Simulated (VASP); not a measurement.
Here is a VASP 6.6.1 calculation.

The input INCAR:

```
SYSTEM = Si2Sn5
ALGO = Normal ; EDIFF = 1E-6
ENCUT = 500 ; GGA = PE
GGA_COMPAT = .False. ; ISIF = 2
ISMEAR = 0 ; LASPH = .True.
LCHARG = .True. ; LELF = .True.
LREAL = .False. ; LVHAR = .True.
LWAVE = .False. ; NBANDS = 48
NELM = 120 ; PREC = Accurate
SIGMA = 0.2
```

File KPOINTS:

```
k-points
0
Gamma
  4 4 2
  0 0 0
```

File POSCAR:

```
Si2Sn5
1.0
    4.2234729340      0.0000000000      0.0000000000
    0.0000000000      4.2234729340      0.0000000000
    0.0000000000      0.0000000000     10.6489509504
Si Sn
2 5
Direct
    0.0000000000      0.5000000000      0.8686771702
    0.5000000000      0.0000000000      0.8686771702
    0.0000000000      0.5000000000      0.6092110051
    0.5000000000      0.0000000000      0.6092110051
    0.0000000000      0.5000000000      0.3096605344
    0.5000000000      0.0000000000      0.3096605344
    0.5000000000      0.5000000000      0.0437420508
```

Potentials or basis: VASP PAW PBE potentials, release 64 (Si, Sn_d).

Run with:

```bash
$ cat potpaw_PBE.64/Si/POTCAR potpaw_PBE.64/Sn_d/POTCAR > POTCAR
$ mpirun -np 1 vasp_std > vasp.out
```

**Question.** Estimate the pressure.

**Answer.** -0.1 GPa.

**Question.** What does it give for the band gap on the k mesh?

**Answer.** Zero (bands 39 and 40 overlap by 2.98 eV).

Forces in eV/Å, atoms in the order of the input:
```
Si   0.000  0.000  0.017
Si   0.000  0.000  0.017
Sn   0.000  0.000 -0.002
Sn   0.000  0.000 -0.002
Sn   0.000  0.000 -0.024
Sn   0.000  0.000 -0.024
Sn   0.000  0.000  0.017
```

Caveat: the k points lie up to 0.37 Å⁻¹ apart, too coarse for converged energies and pressures of a metal; spin-orbit coupling is left out, which moves the levels of the heavy elements.

Timing: the PBE single point behind this (7 atoms in its input) took 2.7 min on one MPI rank of Intel Xeon 8481C. The host was shared, so the time is rough.
